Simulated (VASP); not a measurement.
# In (P6_3/mmc) in VASP: single point with PBE

Aim: the single point of In with PBE.

Program: VASP 6.6.1. These are calculated values, not measurements. Logs are shortened: lines on timing, memory, paths and dates and some standing lists are left out, and cuts for length are marked.

## 1. The cell of the first run

The structure is hexagonal, space group P6_3/mmc (No. 194). The conventional cell has a = 3.447 Å, b = 3.447 Å, c = 11.234 Å, α = 90.00°, β = 90.00°, γ = 120.00°. Within 4.5 Å of In (site symmetry -3m) lie 12 In at 3.44 to 3.45 Å. Within 4.5 Å of In (site symmetry -6m2) lie 12 In at 3.44 to 3.45 Å.

This isn't the form of In at room conditions, which is tetragonal.

## 2. Single point, PBE (Tl replaced by In, lengths x 0.988, strained)

Contents of INCAR:

```
  ALGO = Fast
  EDIFF = 1E-7
  ENCUT = 520
  GGA = PE
  ISIF = 2
  ISMEAR = 0
  LASPH = T
  LCHARG = T
  LELF = T
  LREAL = F
  LVHAR = T
  LWAVE = F
  NBANDS = 34
  NELM = 80
  PREC = Accurate
  SIGMA = 0.1
```

Contents of KPOINTS:

```
k-points
0
Gamma
  15 15 4
```

Contents of POSCAR:

```
In
1.0
    3.4469250466      0.0000000000      0.0000000000
   -1.7234625233      2.9851246552      0.0000000000
    0.0000000000      0.0000000000     11.2343431210
In
4
Direct
    0.0000000000      0.0000000000      0.0000000000
    0.3333333300      0.6666666700      0.2500000000
    0.0000000000      0.0000000000      0.5000000000
    0.6666666700      0.3333333300      0.7500000000
```

Potentials or basis: VASP PAW PBE potentials, release 64 (In_d).

On the command line:

```console
$ cat potpaw_PBE.64/In_d/POTCAR > POTCAR
$ mpirun -np 1 vasp_std > vasp.out
```

OUTCAR:

```text
EDIFF = 1E-7
   ENCUT = 520
   GGA = PE
   ISIF = 2
   ISMEAR = 0
   LASPH = T
   LREAL = F
   NELM = 80
   PREC = Accurate

 ion  position               nearest neighbor table
   1  0.000  0.000  0.000-   2 3.44   4 3.44   2 3.44   4 3.44   4 3.44   2 3.44
   2  0.333  0.667  0.250-   1 3.44   3 3.44   1 3.44   3 3.44   1 3.44   3 3.44
   3  0.000  0.000  0.500-   2 3.44   4 3.44   2 3.44   4 3.44   4 3.44   2 3.44
   4  0.667  0.333  0.750-   1 3.44   3 3.44   1 3.44   3 3.44   1 3.44   3 3.44

  LATTYP: Found a hexagonal cell.
 ALAT       =     3.4469250466
 C/A-ratio  =     3.2592362669

  Lattice vectors:

 A1 = (   3.4469250466,   0.0000000000,   0.0000000000)
 A2 = (  -1.7234625233,   2.9851246552,   0.0000000000)
 A3 = (   0.0000000000,   0.0000000000,  11.2343431210)

Analysis of symmetry for initial positions (statically):
=====================================================================
 Subroutine PRICEL returns:
 Original cell was already a primitive cell.

 Routine SETGRP: Setting up the symmetry group for a
 hexagonal supercell.

 Subroutine GETGRP returns: Found 24 space group operations
 (whereof 12 operations were pure point group operations)
 out of a pool of 24 trial point group operations.

The static configuration has the point symmetry D_3d.
 The point group associated with its full space group is D_6h.

Analysis of symmetry for dynamics (positions and initial velocities):
=====================================================================
 Subroutine PRICEL returns:
 Original cell was already a primitive cell.

 Routine SETGRP: Setting up the symmetry group for a
 hexagonal supercell.

 Subroutine GETGRP returns: Found 24 space group operations
 (whereof 12 operations were pure point group operations)
 out of a pool of 24 trial point group operations.

The dynamic configuration has the point symmetry D_3d.
 The point group associated with its full space group is D_6h.

 Subroutine INISYM returns: Found 24 space group operations
 (whereof 12 operations are pure point group operations),
 and found     1 'primitive' translations

----------------------------------------------------------------------------------------

[... 93 lines left out ...]
   LASPH  =      T    aspherical Exc in radial PAW
   ENCUT  =  520.0 eV  38.22 Ry    6.18 a.u.   6.41  6.41 20.89*2*pi/ulx,y,z
   NELM   =     80;   NELMIN=  2; NELMDL= -5     # of ELM steps
   EDIFF  = 0.1E-06   stopping-criterion for ELM
   LREAL  =      F    real-space projection
   EDIFFG = 0.1E-05   stopping-criterion for IOM
   NSW    =      0    number of steps for IOM
   IBRION =     -1    ionic relax: 0-MD 1-quasi-New 2-CG
   NFREE  =      0    steps in history (QN), initial steepest desc. (CG)
   ISIF   =      2    stress and relaxation
   ISYM   =      2    0-nonsym 1-usesym 2-fastsym
   POTIM  = 0.5000    time-step for ionic-motion
   TEBEG  =    0.0;   TEEND  =   0.0 temperature during run
   PSTRESS=    0.0 pullay stress
   NELECT =      52.0000    total number of electrons
   NUPDOWN=      -1.0000    fix difference up-down
   EMIN   =  10.00;   EMAX   =-10.00  energy-range for DOS
   EFERMI =   0.00;   METHOD = LEGACY
   ISMEAR =     0;   SIGMA  =   0.10  broadening in eV -4-tet -1-fermi 0-gaus
   EFERMI_NEDOS =   21; number of points for ismear=-14 and -15
   IALGO  =     68    algorithm
   IMIX   =      4    mixing-type and parameters
     AMIX     =   0.40;   BMIX     =  1.00
     AMIX_MAG =   1.60;   BMIX_MAG =  1.00
  volume/ion in A,a.u.               =      28.90       195.02
  Fermi-wavevector in a.u.,A,eV,Ry     =   1.254379  2.370432 21.408298  1.573466
  Thomas-Fermi vector in A             =   2.388186
   LORBIT       =      0    0 simple, 1 ext, 2 COOP (PROOUT), +10 PAW based schemes
   GGA     = PE    functional components
   LHFCALC =     F    Hartree Fock is set to
   AEXX    =    0.0000 exact exchange contribution
   IVDW    =     0    specifies the selected vdW correction
   LEPSILON=     F    determine dielectric tensor
   LRPA    =     F    only Hartree local field effects (RPA)
 non-spin polarized calculation
 RMM-DIIS sequential band-by-band and
 Gauss-broadening in eV      SIGMA  =   0.10
  energy-cutoff  :      520.00
  volume of cell :      115.60
 maximum number of plane-waves:      3145
 NGX is ok and might be reduce to    28

 number of electron      52.0000017 magnetization

 Free energy of the ion-electron system (eV)
  ---------------------------------------------------
  ext. energy  EPLUGINS =         0.00000000
  ---------------------------------------------------
  free energy    TOTEN  =       -10.21045252 eV

  energy without entropy =      -10.20072255  energy(sigma->0) =      -10.20558753

 E-fermi :   6.4317     XC(G=0):  -9.7900

 val. band max:        6.4285873877   @ k =   0.3333   0.0667   0.0000
 cond. band min:       6.4345804682   @ k =   0.4000   0.2000   0.0000
 fundamental gap:      0.0059930805
 Fermi energy:         6.4316565495

 k-point     1 :       0.0000    0.0000    0.0000
  band No.  band energies     occupation
      1      -8.1408      2.00000
      2      -8.1219      2.00000
      3      -8.1050      2.00000
      4      -8.1040      2.00000
      5      -8.1040      2.00000
      6      -8.0982      2.00000
[... 877 lines left out ...]
     33       9.5695      0.00000
     34      10.9307      0.00000

 [... further k-points ...]

------------------------ aborting loop because EDIFF is reached ----------------------------------------

  FORCE on cell =-STRESS in cart. coord.  units (eV):
  Direction    XX          YY          ZZ          XY          YZ          ZX
  --------------------------------------------------------------------------------------
  -------------------------------------------------------------------------------------
  Total       -1.1711392     -1.1711392     -0.9958647      0.0000000      0.0000000      0.0000000
  in kB      -16.2321901    -16.2321901    -13.8028550      0.0000000      0.0000000      0.0000000
  external PRESSURE =     -15.4224118 kB  Pullay stress =       0.0000000 kB

 VOLUME and BASIS-vectors are now :
 -----------------------------------------------------------------------------
  energy-cutoff  :      520.00
  volume of cell :      115.60
      direct lattice vectors                 reciprocal lattice vectors
     3.446925047  0.000000000  0.000000000     0.290113648  0.167497193  0.000000000
    -1.723462523  2.985124655  0.000000000     0.000000000  0.334994386  0.000000000
     0.000000000  0.000000000 11.234343121     0.000000000  0.000000000  0.089012770

 POSITION                                       TOTAL-FORCE (eV/Angst)
 -----------------------------------------------------------------------------------
      0.00000      0.00000      0.00000         0.000000      0.000000      0.000000
     -0.00000      1.99008      2.80859        -0.000000      0.000000     -0.000000
      0.00000      0.00000      5.61717         0.000000      0.000000      0.000000
      1.72346      0.99504      8.42576        -0.000000     -0.000000     -0.000000
 -----------------------------------------------------------------------------------
    total drift:                                0.000000      0.000000      0.000000

  FREE ENERGIE OF THE ION-ELECTRON SYSTEM (eV)
  ---------------------------------------------------
  free  energy   TOTEN  =       -10.2104525177 eV

  energy  without entropy=      -10.2007225491  energy(sigma->0) =      -10.20558753
```

OSZICAR:

```text
N       E                     dE             d eps       ncg     rms          rms(c)
DAV:   1     0.499303914932E+03    0.49930E+03   -0.25027E+04  5508   0.205E+03
DAV:   2     0.401286770053E+02   -0.45918E+03   -0.45144E+03  5508   0.475E+02
DAV:   3    -0.815016724456E+01   -0.48279E+02   -0.47648E+02  6396   0.178E+02
DAV:   4    -0.101857354776E+02   -0.20356E+01   -0.20284E+01  6594   0.405E+01
[... 10 lines left out ...]
RMM:  15    -0.102104538575E+02   -0.19862E-05   -0.18042E-05  8829   0.231E-02    0.170E-02
RMM:  16    -0.102104539101E+02   -0.52609E-07   -0.19320E-06  7156   0.849E-03    0.150E-02
RMM:  17    -0.102104536128E+02    0.29729E-06   -0.50497E-07  5266   0.810E-03    0.572E-03
RMM:  18    -0.102104525359E+02    0.10769E-05   -0.12657E-06  6408   0.127E-02    0.486E-03
RMM:  19    -0.102104525177E+02    0.18197E-07   -0.19504E-07  3427   0.352E-03
   1 F= -.10210453E+02 E0= -.10205588E+02  d E =-.972997E-02
```

stdout:

```text
POSCAR found type information on POSCAR In
 POSCAR found :  1 types and       4 ions
 scaLAPACK will be used
 LDA part: xc-table for (Slater+PW92), standard interpolation
 POSCAR, INCAR and KPOINTS ok, starting setup
 FFT: planning ... GRIDC
 FFT: planning ... GRID_SOFT
 FFT: planning ... GRID
 WAVECAR not read
 entering main loop
 num prob RMM:  19    -0.102104525177E+02    0.18197E-07   -0.19504E-07  3427   0.352E-03
```

Wall time 4.1 min (1 thread of Intel Xeon Platinum 8559C (Emerald Rapids), shared host); peak memory 0.38 GiB.

Results:

* Free energy: -10.2105 eV
* Pressure: -1.5 GPa
* Band gap on the k mesh: zero (bands 26 and 27 overlap by 4.36 eV)

Caveat: the cell differs from its parent crystal (Tl replaced by In, lengths x 0.988, strained); spin-orbit coupling is left out, which moves the levels of the heavy elements.
